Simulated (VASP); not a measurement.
# InP (R3m) in VASP: further runs, part 2 of 3

VASP 6.6.1. Earlier steps stand in the parts before.

### Step 3. Single point, PBE (epitaxial 111 strain -1.0%)

The input, INCAR:

```
SYSTEM = InP
  PREC = Accurate
  ENCUT = 520
  EDIFF = 1E-6
  ISMEAR = -1
  SIGMA = 0.02
  LREAL = .False.
  LASPH = .True.
  NELM = 80
  ALGO = Normal
  ISIF = 2
  LWAVE = .False.
  LCHARG = .True.
  GGA = PE
  LELF = .True.
  LVHAR = .True.
  NBANDS = 16
```

The input, KPOINTS:

```
regular mesh
0
Gamma
  8 8 8
  0 0 0
```

The input, POSCAR:

```
InP
1.0
    0.0304948676      2.9547446261      2.9547446261
    2.9547446261      0.0304948676      2.9547446261
    2.9547446261      2.9547446261      0.0304948676
In P
1 1
Direct
    0.0008707381      0.0008707381      0.0008707381
    0.2491292619      0.2491292619      0.2491292619
```

Potentials or basis: VASP PAW PBE potentials, release 64 (In_d, P).

On the command line:

```
> cat potpaw_PBE.64/In_d/POTCAR potpaw_PBE.64/P/POTCAR > POTCAR
> mpirun -np 1 vasp_std > vasp.out
```

OUTCAR:

```text
SYSTEM = InP
   PREC = Accurate
   ENCUT = 520
   EDIFF = 1E-6
   ISMEAR = -1
   LREAL = .False.
   LASPH = .True.
   NELM = 80
   ISIF = 2
   GGA = PE

 ion  position               nearest neighbor table
   1  0.001  0.001  0.001-   2 2.54   2 2.54   2 2.54   2 2.55
   2  0.249  0.249  0.249-   1 2.54   1 2.54   1 2.54   1 2.55

  LATTYP: Found a trigonal (rhomboedric) cell.
 ALAT       =     4.1787511948
 COS(alpha) =     0.5102934669

  Lattice vectors:

 A1 = (   0.0304948676,   2.9547446261,   2.9547446261)
 A2 = (   2.9547446261,   0.0304948676,   2.9547446261)
 A3 = (   2.9547446261,   2.9547446261,   0.0304948676)

Analysis of symmetry for initial positions (statically):
=====================================================================
 Subroutine PRICEL returns:
 Original cell was already a primitive cell.

 Routine SETGRP: Setting up the symmetry group for a
 trigonal (rhombohedral) supercell.

 Subroutine GETGRP returns: Found  6 space group operations
 (whereof  6 operations were pure point group operations)
 out of a pool of 12 trial point group operations.

The static configuration has the point symmetry C_3v.

Analysis of symmetry for dynamics (positions and initial velocities):
=====================================================================
 Subroutine PRICEL returns:
 Original cell was already a primitive cell.

 Routine SETGRP: Setting up the symmetry group for a
 trigonal (rhombohedral) supercell.

 Subroutine GETGRP returns: Found  6 space group operations
 (whereof  6 operations were pure point group operations)
 out of a pool of 12 trial point group operations.

The dynamic configuration has the point symmetry C_3v.

 Subroutine INISYM returns: Found  6 space group operations
 (whereof  6 operations are pure point group operations),
 and found     1 'primitive' translations
[... 103 lines left out ...]
   POTIM  = 0.5000    time-step for ionic-motion
   TEBEG  =    0.0;   TEEND  =   0.0 temperature during run
   PSTRESS=    0.0 pullay stress
   NELECT =      18.0000    total number of electrons
   NUPDOWN=      -1.0000    fix difference up-down
   EMIN   =  10.00;   EMAX   =-10.00  energy-range for DOS
   EFERMI =   0.00;   METHOD = LEGACY
   ISMEAR =    -1;   SIGMA  =   0.02  broadening in eV -4-tet -1-fermi 0-gaus
   EFERMI_NEDOS =   21; number of points for ismear=-14 and -15
   IALGO  =     38    algorithm
   IMIX   =      4    mixing-type and parameters
     AMIX     =   0.40;   BMIX     =  1.00
     AMIX_MAG =   1.60;   BMIX_MAG =  1.00
  volume/ion in A,a.u.               =      25.40       171.39
  Fermi-wavevector in a.u.,A,eV,Ry     =   1.158495  2.189239 18.260533  1.342111
  Thomas-Fermi vector in A             =   2.295097
   LORBIT       =      0    0 simple, 1 ext, 2 COOP (PROOUT), +10 PAW based schemes
   GGA     = PE    functional components
   LHFCALC =     F    Hartree Fock is set to
   AEXX    =    0.0000 exact exchange contribution
   IVDW    =     0    specifies the selected vdW correction
   LEPSILON=     F    determine dielectric tensor
   LRPA    =     F    only Hartree local field effects (RPA)
 non-spin polarized calculation
  energy-cutoff  :      520.00
  volume of cell :       50.79
 maximum number of plane-waves:      1390
   NGX = 15   NGY = 15   NGZ = 15

 number of electron      18.0000004 magnetization

 Free energy of the ion-electron system (eV)
  ---------------------------------------------------
  ext. energy  EPLUGINS =         0.00000000
  ---------------------------------------------------
  free energy    TOTEN  =        -8.38718111 eV

  energy without entropy =       -8.38718111  energy(sigma->0) =       -8.38718111

 E-fermi :   5.4418     XC(G=0):  -9.2430

 val. band max:        5.1240691632   @ k =   0.0000   0.0000   0.0000
 cond. band min:       5.7460506567   @ k =   0.0000   0.0000   0.0000
 fundamental gap:      0.6219814935
 Fermi energy:         5.4417896715

 k-point     1 :       0.0000    0.0000    0.0000
  band No.  band energies     occupation
      1      -9.0789      2.00000
      2      -9.0789      2.00000
      3      -9.0779      2.00000
      4      -8.9311      2.00000
      5      -8.9311      2.00000
      6      -6.3651      2.00000
[... 433 lines left out ...]
      3      -9.0435      2.00000
      4      -8.9327      2.00000
      5      -8.9236      2.00000
      6      -5.3528      2.00000
[... 8 lines left out ...]
     15      14.6409      0.00000
     16      15.3440      0.00000

 [... further k-points ...]
[... 5 lines left out ...]
  --------------------------------------------------------------------------------------
  -------------------------------------------------------------------------------------
  Total        0.8259524      0.8259524      0.8259524     -0.1445557     -0.1445557     -0.1445557
  in kB       26.0526187     26.0526187     26.0526187     -4.5596521     -4.5596521     -4.5596521
  external PRESSURE =      26.0526187 kB  Pullay stress =       0.0000000 kB

 VOLUME and BASIS-vectors are now :
 -----------------------------------------------------------------------------
  energy-cutoff  :      520.00
  volume of cell :       50.79
      direct lattice vectors                 reciprocal lattice vectors
     0.030494868  2.954744626  2.954744626    -0.171861830  0.170106224  0.170106224
     2.954744626  0.030494868  2.954744626     0.170106224 -0.171861830  0.170106224
     2.954744626  2.954744626  0.030494868     0.170106224  0.170106224 -0.171861830

 POSITION                                       TOTAL-FORCE (eV/Angst)
 -----------------------------------------------------------------------------------
      0.00517      0.00517      0.00517         0.002376      0.002376      0.002376
      1.47982      1.47982      1.47982        -0.002376     -0.002376     -0.002376
 -----------------------------------------------------------------------------------
    total drift:                               -0.000144     -0.000144     -0.000144

  FREE ENERGIE OF THE ION-ELECTRON SYSTEM (eV)
  ---------------------------------------------------
  free  energy   TOTEN  =        -8.3871811111 eV

  energy  without entropy=       -8.3871811104  energy(sigma->0) =       -8.38718111
```

Wall time 60 s (1 thread of Intel Xeon 8259CL, shared host); peak memory 0.21 GiB.

Results:

```
Free energy            : -8.3872 eV
Pressure               : 2.6 GPa
Largest force          : 0.004 eV/Å
Band gap on the k mesh : 0.62 eV, direct
```

Forces on the atoms (eV/Å):
```
In   0.002  0.002  0.002
P   -0.002 -0.002 -0.002
```

Levels at points of the mesh, in eV from the valence-band top:
| k point | band 7 | band 8 | band 9 | band 10 | band 11 | band 12 |
| --- | --- | --- | --- | --- | --- | --- |
| (0.00, 0.00, 0.00) | -0.10 | 0.00 | 0.00 | 0.62 | 3.96 | 4.11 |
| (0.50, 0.00, 0.00) | -5.70 | -1.05 | -0.98 | 1.40 | 4.74 | 4.77 |
| (0.50, 0.50, 0.00) | -5.74 | -2.38 | -2.27 | 1.73 | 2.25 | 9.08 |
| (0.50, 0.50, 0.50) | -5.76 | -0.93 | -0.93 | 1.58 | 4.85 | 4.85 |

Caveat: the cell differs from its parent crystal (epitaxial 111 strain -1.0%); spin-orbit coupling is left out, which moves the levels of the heavy elements.

### Step 4. Single point, PBE (epitaxial 111 strain +1.0%)

The input, INCAR:

```
SYSTEM = InP
PREC     = Accurate       ! precision mode
ENCUT    = 520            ! plane-wave cutoff, eV
EDIFF    = 1E-6           ! SCF threshold, eV
ISMEAR   = -1             ! smearing method
SIGMA    = 0.02           ! smearing width, eV
LREAL    = .False.        ! projectors in reciprocal space
LASPH    = .True.         ! aspherical terms in the spheres
NELM     = 60             ! most SCF steps
ALGO     = Normal         ! electronic algorithm
ISIF     = 2              ! what is computed and relaxed
LWAVE    = .False.        ! write WAVECAR
LCHARG   = .False.        ! write CHGCAR
GGA      = PE             ! functional
NBANDS   = 16             ! bands
```

KPOINTS is that of step 3.

The input, POSCAR:

```
InP
1.0
   -0.0306926876      2.9526328236      2.9526328236
    2.9526328236     -0.0306926876      2.9526328236
    2.9526328236      2.9526328236     -0.0306926876
In P
1 1
Direct
   -0.0008353263     -0.0008353263     -0.0008353263
    0.2508353263      0.2508353263      0.2508353263
```

Potentials or basis: VASP PAW PBE potentials, release 64 (In_d, P).

On the command line:

```
> cat potpaw_PBE.64/In_d/POTCAR potpaw_PBE.64/P/POTCAR > POTCAR
> mpirun -np 1 vasp_std > vasp.out
```

OUTCAR:

```text
SYSTEM = InP
   PREC = Accurate
   ENCUT = 520
   EDIFF = 1E-6
   ISMEAR = -1
   LREAL = .False.
   LASPH = .True.
   NELM = 60
   ISIF = 2
   GGA = PE

 ion  position               nearest neighbor table
   1  0.999  0.999  0.999-   2 2.56   2 2.57   2 2.57   2 2.57
   2  0.251  0.251  0.251-   1 2.56   1 2.57   1 2.57   1 2.57

  LATTYP: Found a trigonal (rhomboedric) cell.
 ALAT       =     4.1757661840
 COS(alpha) =     0.4895785254

  Lattice vectors:

 A1 = (  -0.0306926876,   2.9526328236,   2.9526328236)
 A2 = (   2.9526328236,  -0.0306926876,   2.9526328236)
 A3 = (   2.9526328236,   2.9526328236,  -0.0306926876)

Analysis of symmetry for initial positions (statically):
=====================================================================
 Subroutine PRICEL returns:
 Original cell was already a primitive cell.

 Routine SETGRP: Setting up the symmetry group for a
 trigonal (rhombohedral) supercell.

 Subroutine GETGRP returns: Found  6 space group operations
 (whereof  6 operations were pure point group operations)
 out of a pool of 12 trial point group operations.
[... 156 lines left out ...]
  ext. energy  EPLUGINS =         0.00000000
  ---------------------------------------------------
  free energy    TOTEN  =        -8.40263648 eV

  energy without entropy =       -8.40263645  energy(sigma->0) =       -8.40263646

 E-fermi :   5.0611     XC(G=0):  -9.1156

 val. band max:        4.8399108191   @ k =   0.0000   0.0000   0.0000
 cond. band min:       5.2817393679   @ k =   0.0000   0.0000   0.0000
 fundamental gap:      0.4418285487
 Fermi energy:         5.0610797653

 k-point     1 :       0.0000    0.0000    0.0000
  band No.  band energies     occupation
      1      -9.3353      2.00000
      2      -9.3339      2.00000
      3      -9.3339      2.00000
      4      -9.2006      2.00000
      5      -9.2006      2.00000
      6      -6.4816      2.00000
[... 433 lines left out ...]
      3      -9.3025      2.00000
      4      -9.2038      2.00000
      5      -9.1919      2.00000
      6      -5.5128      2.00000
[... 8 lines left out ...]
     15      14.4523      0.00000
     16      15.0868      0.00000

 [... further k-points ...]
[... 5 lines left out ...]
  --------------------------------------------------------------------------------------
  -------------------------------------------------------------------------------------
  Total        0.2180037      0.2180037      0.2180037      0.1428426      0.1428426      0.1428426
  in kB        6.6803126      6.6803126      6.6803126      4.3771418      4.3771418      4.3771418
  external PRESSURE =       6.6803126 kB  Pullay stress =       0.0000000 kB

 VOLUME and BASIS-vectors are now :
 -----------------------------------------------------------------------------
  energy-cutoff  :      520.00
  volume of cell :       52.29
      direct lattice vectors                 reciprocal lattice vectors
    -0.030692688  2.952632824  2.952632824    -0.166722560  0.168473850  0.168473850
     2.952632824 -0.030692688  2.952632824     0.168473850 -0.166722560  0.168473850
     2.952632824  2.952632824 -0.030692688     0.168473850  0.168473850 -0.166722560

 POSITION                                       TOTAL-FORCE (eV/Angst)
 -----------------------------------------------------------------------------------
      5.86967      5.86967      5.86967        -0.002623     -0.002623     -0.002623
      1.47355      1.47355      1.47355         0.002623      0.002623      0.002623
 -----------------------------------------------------------------------------------
    total drift:                                0.000177      0.000177      0.000177

  FREE ENERGIE OF THE ION-ELECTRON SYSTEM (eV)
  ---------------------------------------------------
  free  energy   TOTEN  =        -8.4026364767 eV

  energy  without entropy=       -8.4026364462  energy(sigma->0) =       -8.40263646
```

stdout:

```text
POSCAR found type information on POSCAR InP
 POSCAR found :  2 types and       2 ions
 scaLAPACK will be used
 LDA part: xc-table for (Slater+PW92), standard interpolation
 POSCAR, INCAR and KPOINTS ok, starting setup
 FFT: planning ... GRIDC
 FFT: planning ... GRID_SOFT
 FFT: planning ... GRID
 WAVECAR not read
 entering main loop
```

It took 59 s on 1 thread of Intel Xeon 8259CL, shared host; peak memory 0.2 GiB.

Results:

```yaml
Free_energy: -8.4026 eV
Pressure: 0.7 GPa
Largest_force: 0.005 eV/Å
Band_gap_on_the_k_mesh: 0.44 eV, direct
```

Forces on the atoms (eV/Å):
```
In  -0.003 -0.003 -0.003
P    0.003  0.003  0.003
```

Caveat: the cell differs from its parent crystal (epitaxial 111 strain +1.0%); spin-orbit coupling is left out, which moves the levels of the heavy elements.

### Step 5. Single point, PBE (epitaxial 111 strain +2.0%)

The input, INCAR:

```
SYSTEM = InP
PREC = Accurate
ENCUT = 520
EDIFF = 1E-7
ISMEAR = -1
SIGMA = 0.02
LREAL = .False.
LASPH = .True.
NELM = 80
ALGO = Normal
ISIF = 2
LWAVE = .False.
LCHARG = .False.
GGA = PE
NBANDS = 16
```

KPOINTS is that of step 4.

The input, POSCAR:

```
InP
1.0
   -0.0620145514      2.9508488361      2.9508488361
    2.9508488361     -0.0620145514      2.9508488361
    2.9508488361      2.9508488361     -0.0620145514
In P
1 1
Direct
   -0.0016536349     -0.0016536349     -0.0016536349
    0.2516536349      0.2516536349      0.2516536349
```

On the command line:

```
> cat potpaw_PBE.64/In_d/POTCAR potpaw_PBE.64/P/POTCAR > POTCAR
> mpirun -np 1 vasp_std > vasp.out
```

Wall time 60 s (1 thread of Intel Xeon 8259CL, shared host); peak memory 0.21 GiB.

Results (log left out):

* Free energy: -8.3973 eV
* Pressure: -0.2 GPa
* Largest force: 0.010 eV/Å
* Band gap on the k mesh: 0.32 eV, direct

Forces on the atoms (eV/Å):
```
In  -0.006 -0.006 -0.006
P    0.006  0.006  0.006
```

Stress tensor (GPa, compression positive):
```
-0.16  0.86  0.86
 0.86 -0.16  0.86
 0.86  0.86 -0.16
```

Levels at points of the mesh, in eV from the valence-band top:
```
           k point  band 6  band 7  band 8  band 9  band 10  band 11  band 12  band 13
(0.00, 0.00, 0.00)  -11.28   -0.16   -0.16    0.00     0.32     3.88     3.88     4.23
(0.50, 0.00, 0.00)   -9.75   -5.59   -1.02   -0.90     1.35     4.71     4.79     6.88
(0.50, 0.50, 0.00)   -9.12   -5.63   -2.35   -2.15     1.69     2.22     8.65     9.14
(0.50, 0.50, 0.50)   -9.61   -5.50   -1.11   -1.11     1.02     4.56     4.56     6.86
```

Caveat: the cell differs from its parent crystal (epitaxial 111 strain +2.0%); spin-orbit coupling is left out, which moves the levels of the heavy elements.

[end of part 2 of 3]
